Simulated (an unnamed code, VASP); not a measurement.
## One calculation of TiO2, two programs

```
Ti O
1.0
    -5.09744    5.09744    1.48372
     5.09744   -5.09744    1.48372
     5.09744    5.09744   -1.48372
Ti O
4 8
Direct
  0.64445 0.17259 0.81704
  0.17259 0.35555 0.52813
  0.82741 0.64445 0.47187
  0.35555 0.82741 0.18296
  0.83626 0.45898 0.29525
  0.45898 0.16374 0.62272
  0.54102 0.83626 0.37728
  0.16374 0.54102 0.70475
  0.15661 0.79096 0.94757
  0.79096 0.84339 0.63436
  0.84339 0.20904 0.05243
  0.20904 0.15661 0.36564
```

Alike in both runs: task electric field gradients; functional PBE; k mesh 8 × 8 × 8; occupations fermi-dirac, width 0.02 eV; no spin polarisation.

|  | VASP | unnamed code |
| --- | --- | --- |
| version | VASP 6.6.1 | unnamed code |
| potentials or method | VASP PAW PBE potentials, release 64 (Ti_sv, O) | plane-wave PAW, scalar-relativistic |
| plane-wave cutoff (eV) | 520 | 420 |
| valence electrons in the cell | 96 | 96 |

```csv
,VASP,unnamed code,unnamed code less VASP
gap on the k mesh at the Fermi level (eV),2.60,2.63,+0.024
pressure (GPa),3.5,2.9,-0.61
"traceless stress, the component that is largest in VASP (GPa)",-0.06,-0.23,-0.166
rms of the force components (eV/Å),0.081,0.070,-0.0111
size of Vzz on the site where it differs most (V/Å²),17.0,19.4,+2.46
```

Atom by atom the forces differ by 0.025 eV/Å (rms over components).

Time and hardware:

- unnamed code: 47 s of wall time on 1 thread of an Intel Xeon Platinum 8259CL (Skylake/Cascade Lake), started by `dft run input.yaml --threads 1 --pin off --max-ram 3072MiB --backend cpu --events-out ev --progress --plain --runs-dir out`.

Each run was timed once on a host shared with other jobs, which can slow it. A run may also have computed things that aren't shown. The unnamed code was a development build.
